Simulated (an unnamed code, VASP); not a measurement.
**ScAlSbP3 in VASP and in the unnamed code**

```xyz
6
Lattice="5.3018 0.0000 0.0000 -2.6509 4.5915 0.0000 0.0000 0.0000 5.2432" Properties=species:S:1:pos:R:3 pbc="T T T"
Sc    0.0000    0.0000    0.0000
Al    2.6509    1.5305    0.0000
Sb    0.0000    3.0610    0.0000
P     3.7603    2.1710    2.6216
P     1.5415    2.1710    2.6216
P     2.6509    0.2495    2.6216
```

Change from the starting cell: species swapped into the YSiBRh3 type (P-6m2, No. 187).

Alike in both runs: functional PBE; k mesh 12 × 12 × 8; occupations gaussian, width 0.1 eV; no spin polarisation.

The unnamed code relaxed the structure, and its values are those at the end. VASP's run is a single point on that final structure, the one shown.

```csv
,VASP,unnamed code
version,VASP 6.6.1,unnamed code
potentials or method,"VASP PAW PBE potentials, release 64 (Sc_sv, Al, Sb_d_GW, P)","scalar-relativistic, plane waves, PAW"
plane-wave cutoff (eV),500,420
valence electrons in the cell,44,44
```

The unnamed code gave:

```
gap on the k mesh at the Fermi level (eV) : none
pressure (GPa)                            : 0.0
rms of the force components (eV/Å)        : 0.002
```

Q: Which values does VASP return?

A: gap on the k mesh at the Fermi level (eV): none; pressure (GPa): -0.1; rms of the force components (eV/Å): 0.040.

A gap of «none» marks a metal or a gap that the smearing closes.

Spin-orbit coupling is off throughout.

Cost of the runs:

- unnamed code: 88 s of wall time on 1 thread of an Intel Xeon 6975P-C (Granite Rapids), started by `dft run input.yaml --threads 1 --pin off --max-ram 2560MiB --backend cpu --events-out ev --progress --plain --runs-dir out`.

Each run was timed once on a shared host, so it is rough. The unnamed code's time covers its whole relaxation, of 5 steps. The unnamed code was a development build.
